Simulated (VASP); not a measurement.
Write the native input for VASP 6.6.1 that does the following.

- Task: single point
- Functional: PBE
- Potentials or basis: VASP PAW PBE potentials, release 64 (Y_sv, Dy_3, O), 4f in core
- Cutoff: 600 eV
- k mesh: 6 × 4 × 4
- Occupations: gaussian, width 0.2 eV
- Spin: no spin polarisation
- Dipole correction: no
- Mended: yes
- Further INCAR settings: ALGO = Normal; EDIFF = 1e-06; NBANDS = 47

The structure of DyY2O lies in POSCAR:

```
DyY2O
1.0
    1.0746402586      0.0000000000     -3.4224173577
    5.7406805868      2.3858904923     -0.0709910760
    5.7406805868     -7.1576714769     -0.0709910760
Y Dy O
4 2 2
Direct
    0.6527081084      0.5205430734      0.1735143578
    0.6527081084      0.0205430734      0.6735143578
    0.3472918916      0.9794569266      0.3264856422
    0.3472918916      0.4794569266      0.8264856422
    0.0000000000      0.5000000000      0.5000000000
    0.0000000000      0.0000000000      0.0000000000
    0.0000000000      0.7500000000      0.2500000000
    0.0000000000      0.2500000000      0.7500000000
```

One way to write it, as run:

INCAR

```
  ALGO = Normal
  EDIFF = 1E-6
  ENCUT = 600
  GGA = PE
  GGA_COMPAT = F
  ISIF = 2
  ISMEAR = 0
  LASPH = T
  LCHARG = F
  LMAXMIX = 6
  LREAL = F
  LWAVE = F
  NBANDS = 47
  NELM = 200
  PREC = Accurate
  SIGMA = 0.2
```

KPOINTS

```
k-points
0
Gamma
  6 4 4
```

Potentials or basis: VASP PAW PBE potentials, release 64 (Y_sv, Dy_3, O), 4f in core.

Command:

```bash
$ cat potpaw_PBE.64/Y_sv/POTCAR potpaw_PBE.64/Dy_3/POTCAR potpaw_PBE.64/O/POTCAR > POTCAR
$ mpirun -np 1 vasp_std > vasp.out
```

It gave:

| Quantity | Value |
| --- | --- |
| Pressure | 0.2 GPa |
| Largest force | 0.028 eV/Å |
| Band gap on the k mesh | zero (bands 37 and 38 overlap by 0.72 eV) |

Caveat: spin-orbit coupling is left out, which moves the levels of the heavy elements; the 4f electrons are frozen in the core, so they carry no moment and show no levels; the run has no spin polarisation.

Run time: 10 min on 1 thread of AMD EPYC 9R14 (Zen 4), with other jobs on the host, peak memory 0.66 GiB.
